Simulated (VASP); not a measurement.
# Si21H8Cl2 in VASP: a series of runs, part 2 of 2

VASP 6.6.1.

### Step 4. Single point, PBE

The input, INCAR:

```
PREC = Accurate
ENCUT = 400
EDIFF = 1E-6
ISMEAR = -1
SIGMA = 0.02
LREAL = Auto
LASPH = T
NELM = 120
ALGO = Normal
ISIF = 2
LWAVE = F
LCHARG = T
GGA = PE
LELF = T
LVHAR = T
NBANDS = 74
GGA_COMPAT = F
NELMDL = -8
```

The input, KPOINTS:

```
regular mesh
0
Gamma
  1 1 1
```

The input, POSCAR:

```
Si21H8Cl2
1.0
    7.6791800000      0.0000000000      0.0000000000
    0.0000000000      7.6791800000      0.0000000000
    0.0000000000      0.0000000000     19.2555000000
H Si Cl
8 21 2
Direct
    0.4093926695      0.0000000000      0.0519332139
    0.0906086327      0.0000000000      0.0519332139
    0.9093939718      0.0000000000      0.0519332139
    0.5906099349      0.0000000000      0.0519332139
    0.4093926695      0.5000013022      0.0519332139
    0.0906086327      0.5000013022      0.0519332139
    0.9093939718      0.5000013022      0.0519332139
    0.5906099349      0.5000013022      0.0519332139
    0.2500006511      0.0000000000      0.0968814105
    0.7500019533      0.0000000000      0.0968814105
    0.2500006511      0.5000013022      0.0968814105
    0.7500019533      0.5000013022      0.0968814105
    0.2499746067      0.2513289179      0.1675780946
    0.7500410200      0.2506908290      0.1676663810
    0.2499876289      0.7502884423      0.1693905637
    0.7500279978      0.7505488867      0.1694113370
    0.0004818223      0.2483207843      0.2339020020
    0.4994934355      0.2482817176      0.2339331620
    0.0001041778      0.7603025323      0.2434681000
    0.4998971244      0.7602634656      0.2434629067
   -0.0010678223      0.0172284020      0.3140141778
    0.5013425913      0.0171632909      0.3140713043
    0.0005990223      0.4975531242      0.3070135805
    0.4994543688      0.4975791686      0.3070083872
    0.2501829622      0.0898142770      0.3638025499
    0.7502103089      0.0896189437      0.3642076290
    0.2501308733      0.3855359557      0.3543662850
    0.7500019533      0.3831528887      0.3542416452
    0.2479040731      0.1735081089      0.5313339046
    0.3843900000      0.0081128454      0.6005868453
    0.1147127688      0.3432658174      0.6007374516
```

Potentials or basis: VASP PAW PBE potentials, release 64 (H, Si, Cl).

The run is started by

```
cat potpaw_PBE.64/H/POTCAR potpaw_PBE.64/Si/POTCAR potpaw_PBE.64/Cl/POTCAR > POTCAR
mpirun -np 1 vasp_gam > vasp.out
```

OUTCAR:

```text
PREC = Accurate
   ENCUT = 400
   EDIFF = 1E-6
   ISMEAR = -1
   LREAL = Auto
   LASPH = T
   NELM = 120
   ISIF = 2
   GGA = PE
   NELMDL = -8

 ion  position               nearest neighbor table
   1  0.409  0.000  0.052-   9 1.50
   2  0.091  0.000  0.052-   9 1.50
   3  0.909  0.000  0.052-  10 1.50
   4  0.591  0.000  0.052-  10 1.50
   5  0.409  0.500  0.052-  11 1.50
   6  0.091  0.500  0.052-  11 1.50
   7  0.909  0.500  0.052-  12 1.50
   8  0.591  0.500  0.052-  12 1.50
   9  0.250  0.000  0.097-   1 1.50   2 1.50  13 2.36  15 2.37
  10  0.750  0.000  0.097-   4 1.50   3 1.50  14 2.36  16 2.37
  11  0.250  0.500  0.097-   5 1.50   6 1.50  13 2.35  15 2.38
  12  0.750  0.500  0.097-   8 1.50   7 1.50  14 2.35  16 2.38
  13  0.250  0.251  0.168-  17 2.30  18 2.30  11 2.35   9 2.36
  14  0.750  0.251  0.168-  17 2.31  18 2.31  12 2.35  10 2.36
[... 8 lines left out ...]
  23  0.001  0.498  0.307-  27 2.29  28 2.30  19 2.36  17 2.38
  24  0.499  0.498  0.307-  27 2.29  28 2.30  20 2.36  18 2.38
  25  0.250  0.090  0.364-  22 2.22  21 2.23  27 2.28
  26  0.750  0.090  0.364-  21 2.21  22 2.21  28 2.26
  27  0.250  0.386  0.354-  25 2.28  24 2.29  23 2.29
  28  0.750  0.383  0.354-  26 2.26  24 2.30  23 2.30
  29  0.248  0.174  0.531-  30 2.12  31 2.13
  30  0.384  0.008  0.601-  29 2.12
  31  0.115  0.343  0.601-  29 2.13

  LATTYP: Found a simple tetragonal cell.
 ALAT       =     7.6791800000
 C/A-ratio  =     2.5074942898

  Lattice vectors:

 A1 = (   7.6791800000,   0.0000000000,   0.0000000000)
 A2 = (   0.0000000000,   7.6791800000,   0.0000000000)
 A3 = (   0.0000000000,   0.0000000000,  19.2555000000)

Analysis of symmetry for initial positions (statically):
=====================================================================
 Subroutine PRICEL returns:
 Original cell was already a primitive cell.

 Routine SETGRP: Setting up the symmetry group for a
 simple tetragonal supercell.

 Subroutine GETGRP returns: Found  1 space group operations
 (whereof  1 operations were pure point group operations)
 out of a pool of 16 trial point group operations.

The static configuration has the point symmetry C_1 .

Analysis of symmetry for dynamics (positions and initial velocities):
=====================================================================
 Subroutine PRICEL returns:
 Original cell was already a primitive cell.

 Routine SETGRP: Setting up the symmetry group for a
 simple tetragonal supercell.

 Subroutine GETGRP returns: Found  1 space group operations
 (whereof  1 operations were pure point group operations)
 out of a pool of 16 trial point group operations.

The dynamic configuration has the point symmetry C_1 .

 Subroutine INISYM returns: Found  1 space group operations
 (whereof  1 operations are pure point group operations),
 and found     1 'primitive' translations

----------------------------------------------------------------------------------------
[... 93 lines left out ...]
     0.000000000  0.000000000  0.051933214     0.000000000  0.000000000  1.000000000

  Length of vectors
     0.130222237  0.130222237  0.051933214

  Shift w.r.t. Gamma in fractional coordinates (k-lattice)
     0.000000000  0.000000000  0.000000000

 Subroutine IBZKPT returns following result:
 ===========================================

 Found      1 irreducible k-points:

 Following reciprocal coordinates:
            Coordinates               Weight
  0.000000  0.000000  0.000000      1.000000
   k-points           NKPTS =      1   k-points in BZ     NKDIM =      1   number of bands    NBANDS=     74
   number of dos      NEDOS =    301   number of ions     NIONS =     31
   total plane-waves  NPLWV = 315000
   dimension x,y,z NGX =    50 NGY =   50 NGZ =  126
   dimension x,y,z NGXF=   100 NGYF=  100 NGZF=  252
   ions per type =               8  21   2
   NGX,Y,Z   is equivalent  to a cutoff of  10.82, 10.82, 10.88 a.u.
   NGXF,Y,Z  is equivalent  to a cutoff of  21.65, 21.65, 21.76 a.u.
 SYSTEM =  unknown system
   PREC   = accura    normal or accurate (medium, high low for compatibility)
   ISTART =      0    job   : 0-new  1-cont  2-samecut
   ICHARG =      2    charge: 1-file 2-atom 10-const
   ISPIN  =      1    spin polarized calculation?
   LNONCOLLINEAR =      F non collinear calculations
   LSORBIT =      F    spin-orbit coupling
   LASPH  =      T    aspherical Exc in radial PAW
   ENCUT  =  400.0 eV  29.40 Ry    5.42 a.u.  12.52 12.52 31.40*2*pi/ulx,y,z
   NELM   =    120;   NELMIN=  2; NELMDL= -8     # of ELM steps
   EDIFF  = 0.1E-05   stopping-criterion for ELM
   LREAL  =      T    real-space projection
   EDIFFG = 0.1E-04   stopping-criterion for IOM
   NSW    =      0    number of steps for IOM
   IBRION =     -1    ionic relax: 0-MD 1-quasi-New 2-CG
   NFREE  =      0    steps in history (QN), initial steepest desc. (CG)
   ISIF   =      2    stress and relaxation
   ISYM   =      2    0-nonsym 1-usesym 2-fastsym
   POTIM  = 0.5000    time-step for ionic-motion
   TEBEG  =    0.0;   TEEND  =   0.0 temperature during run
   PSTRESS=    0.0 pullay stress
   NELECT =     106.0000    total number of electrons
   NUPDOWN=      -1.0000    fix difference up-down
   EMIN   =  10.00;   EMAX   =-10.00  energy-range for DOS
   EFERMI =   0.00;   METHOD = LEGACY
   ISMEAR =    -1;   SIGMA  =   0.02  broadening in eV -4-tet -1-fermi 0-gaus
   EFERMI_NEDOS =   21; number of points for ismear=-14 and -15
   IALGO  =     38    algorithm
   IMIX   =      4    mixing-type and parameters
     AMIX     =   0.40;   BMIX     =  1.00
     AMIX_MAG =   1.60;   BMIX_MAG =  1.00
  volume/ion in A,a.u.               =      36.63       247.18
  Fermi-wavevector in a.u.,A,eV,Ry     =   0.742646  1.403398  7.503931  0.551523
  Thomas-Fermi vector in A             =   1.837574
   LORBIT       =      0    0 simple, 1 ext, 2 COOP (PROOUT), +10 PAW based schemes
   GGA     = PE    functional components
   LHFCALC =     F    Hartree Fock is set to
   AEXX    =    0.0000 exact exchange contribution
   IVDW    =     0    specifies the selected vdW correction
   LEPSILON=     F    determine dielectric tensor
   LRPA    =     F    only Hartree local field effects (RPA)
 non-spin polarized calculation
  energy-cutoff  :      400.00
  volume of cell :     1135.49
 maximum number of plane-waves:     10304
 NGX is ok and might be reduce to    50

 number of electron     105.9999989 magnetization

 Free energy of the ion-electron system (eV)
  ---------------------------------------------------
  ext. energy  EPLUGINS =         0.00000000
  ---------------------------------------------------
  free energy    TOTEN  =      -131.89407944 eV

  energy without entropy =     -131.85122164  energy(sigma->0) =     -131.87265054

 E-fermi :  -0.3451     XC(G=0):  -5.0304

 val. band max:       -0.3696045581   @ k =   0.0000   0.0000   0.0000
 cond. band min:      -0.3206093633   @ k =   0.0000   0.0000   0.0000
 fundamental gap:      0.0489951948
 Fermi energy:        -0.3451069607

 k-point     1 :       0.0000    0.0000    0.0000
  band No.  band energies     occupation
      1     -16.8206      2.00000
      2     -16.2721      2.00000
      3     -12.1058      2.00000
      4     -10.8610      2.00000
      5     -10.2311      2.00000
      6      -9.9273      2.00000
[... 57 lines left out ...]
     64       2.2446      0.00000
     65       2.2949      0.00000
 [bands above 65 left out]

------------------------ aborting loop because EDIFF is reached ----------------------------------------

  FORCE on cell =-STRESS in cart. coord.  units (eV):
  Direction    XX          YY          ZZ          XY          YZ          ZX
  --------------------------------------------------------------------------------------
  -------------------------------------------------------------------------------------
  Total       48.6198266      7.5970073     -9.7655830      0.4267989     -0.9861092      0.0893560
  in kB       68.6024290     10.7193544    -13.7792083      0.6022120     -1.3913971      0.1260810
  external PRESSURE =      21.8475250 kB  Pullay stress =       0.0000000 kB

 VOLUME and BASIS-vectors are now :
 -----------------------------------------------------------------------------
  energy-cutoff  :      400.00
  volume of cell :     1135.49
      direct lattice vectors                 reciprocal lattice vectors
     7.679180000  0.000000000  0.000000000     0.130222237  0.000000000  0.000000000
     0.000000000  7.679180000  0.000000000     0.000000000  0.130222237  0.000000000
     0.000000000  0.000000000 19.255500000     0.000000000  0.000000000  0.051933214

 POSITION                                       TOTAL-FORCE (eV/Angst)
 -----------------------------------------------------------------------------------
      3.14380      0.00000      1.00000        -0.962051     -0.050768      0.130353
      0.69580      0.00000      1.00000         0.960224     -0.050580      0.130950
      6.98340      0.00000      1.00000        -0.965328     -0.051865      0.120439
      4.53540      0.00000      1.00000         0.965799     -0.053195      0.122127
      3.14380      3.83960      1.00000        -1.025574      0.081692      0.144063
      0.69580      3.83960      1.00000         1.025041      0.080595      0.142780
[... 23 lines left out ...]
      2.95180      0.06230     11.56460        -0.100439      0.159435     -0.203804
      0.88090      2.63600     11.56750         0.155612     -0.177941     -0.296886
 -----------------------------------------------------------------------------------
    total drift:                                0.000759     -0.004357     -0.004551

  FREE ENERGIE OF THE ION-ELECTRON SYSTEM (eV)
  ---------------------------------------------------
  free  energy   TOTEN  =      -131.8940794365 eV

  energy  without entropy=     -131.8512216373  energy(sigma->0) =     -131.87265054
```

Run time: 4.3 min. Hardware: 1 thread of Intel Xeon 8481C, shared host; peak memory 0.65 GiB.

What came out:

* Free energy: -131.8941 eV
* Largest force: 1.424 eV/Å

Forces in eV/Å, atoms in the order of the input:
```
H   -0.962 -0.051  0.130
H    0.960 -0.051  0.131
H   -0.965 -0.052  0.120
H    0.966 -0.053  0.122
H   -1.026  0.082  0.144
H    1.025  0.081  0.143
H   -1.017  0.069  0.159
H    1.018  0.067  0.162
Si   0.002  0.070  0.198
Si   0.001  0.062  0.164
Si  -0.003  0.047  0.135
Si   0.004  0.016  0.190
Si   0.000 -0.151 -0.292
Si  -0.003 -0.212 -0.271
Si   0.000  0.127  0.288
Si  -0.003  0.154  0.288
Si   0.026  0.329  0.191
Si  -0.015  0.321  0.192
Si  -0.003 -0.135 -0.017
Si   0.007 -0.128 -0.018
Si  -0.114 -0.854 -1.134
Si   0.112 -0.852 -1.129
Si   0.098 -0.146  0.063
Si  -0.088 -0.144  0.058
Si  -0.017  0.593  0.492
Si  -0.025  0.459  0.663
Si  -0.003  0.337 -0.653
Si   0.006  0.197 -0.613
Si  -0.037 -0.161  0.593
Cl  -0.100  0.159 -0.204
Cl   0.156 -0.178 -0.297
```

Caveat: the k points lie up to 0.82 Å⁻¹ apart, too coarse for converged energies, forces and pressures; there is no dipole correction, which matters where the two faces differ.

### Step 5. Summary

```tsv
cell	largest force (eV/Å)
as given, atomic positions A	1.98
as given, atomic positions B	5.64
as given, atomic positions C	1.42
```

Alike in all rows: task single point; level PBE; potentials or basis VASP PAW PBE potentials, release 64 (H, Si, Cl); no spin polarisation; k mesh 1 × 1 × 1; cutoff (eV) 400; smearing fermi-dirac 0.02 eV.

Caveats: all runs use coarse meshes; there is no dipole correction, which matters where the two faces differ.

Absolute energies hang on the potentials; compare differences alone.
